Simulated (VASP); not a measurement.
Wanted: the native input for a VASP 6.6.1 run.

* Task: single point
* Functional: PBE
* Potentials or basis: VASP PAW PBE potentials, release 64 (Hg, Lu)
* Cutoff: 520 eV
* k mesh: 5 × 5 × 5, shifted
* Occupations: fermi-dirac, width 0.1 eV
* Spin: no spin polarisation
* Dipole correction: no
* k mesh for the DOS: 8 × 8 × 8
* Occupations for the DOS: tetrahedron
* Further INCAR settings: ALGO = Normal; EDIFF = 1e-06; NBANDS = 26

The system is LuHg.

```
Hg Lu
1.0
     3.48656    0.14159    0.29324
     0.09496    4.00428   -0.23220
     0.40667   -0.00703    3.77405
Hg Lu
1 1
Direct
  0.53109 0.29280 0.25011
  0.09846 0.75546 0.85344
```

One way to write it, as run:

POSCAR

```
LuHg
1.0
    3.4865560000      0.1415910000      0.2932380000
    0.0949590000      4.0042810000     -0.2322040000
    0.4066700000     -0.0070330000      3.7740470000
Hg Lu
1 1
Direct
    0.5310920000      0.2927970000      0.2501060000
    0.0984620000      0.7554630000      0.8534380000
```

INCAR.step1

```
PREC = Accurate
ENCUT = 520
EDIFF = 1E-6
ISMEAR = -1
SIGMA = 0.1
LREAL = False
LASPH = True
NELM = 120
ALGO = Normal
ISIF = 2
LWAVE = False
LCHARG = True
GGA = PE
NBANDS = 26
GGA_COMPAT = False
NEDOS = 2001
LORBIT = 11
```

KPOINTS.step1

```
Automatic mesh
0
Gamma
  5 5 5
  0 0.5 0
```

INCAR.step2

```
PREC = Accurate
ENCUT = 520
EDIFF = 1E-6
ISMEAR = -5
SIGMA = 0.1
LREAL = False
LASPH = True
NELM = 120
ALGO = Normal
ISIF = 2
LWAVE = False
LCHARG = False
GGA = PE
LORBIT = 10
NBANDS = 26
NEDOS = 1001
ICHARG = 11
GGA_COMPAT = False
```

KPOINTS.step2

```
Automatic mesh
0
Gamma
  8 8 8
```

Potentials or basis: VASP PAW PBE potentials, release 64 (Hg, Lu).

The run is started by

```sh
$ cat potpaw_PBE.64/Hg/POTCAR potpaw_PBE.64/Lu/POTCAR > POTCAR
$ cp INCAR.step1 INCAR
$ cp KPOINTS.step1 KPOINTS
$ mpirun -np 1 vasp_std > vasp.out
$ cp INCAR.step2 INCAR
$ cp KPOINTS.step2 KPOINTS
$ mpirun -np 1 vasp_std > vasp.out
```

Results of the run:

```
Valence electrons inside the program's atomic spheres : Hg 10.60; Lu 23.03
```

Caveat: the k points lie up to 0.37 Å⁻¹ apart.

It took 5.6 min on 1 thread of Intel(R) Xeon(R) Processor (Emerald Rapids) (shared host), peak memory 0.45 GiB.
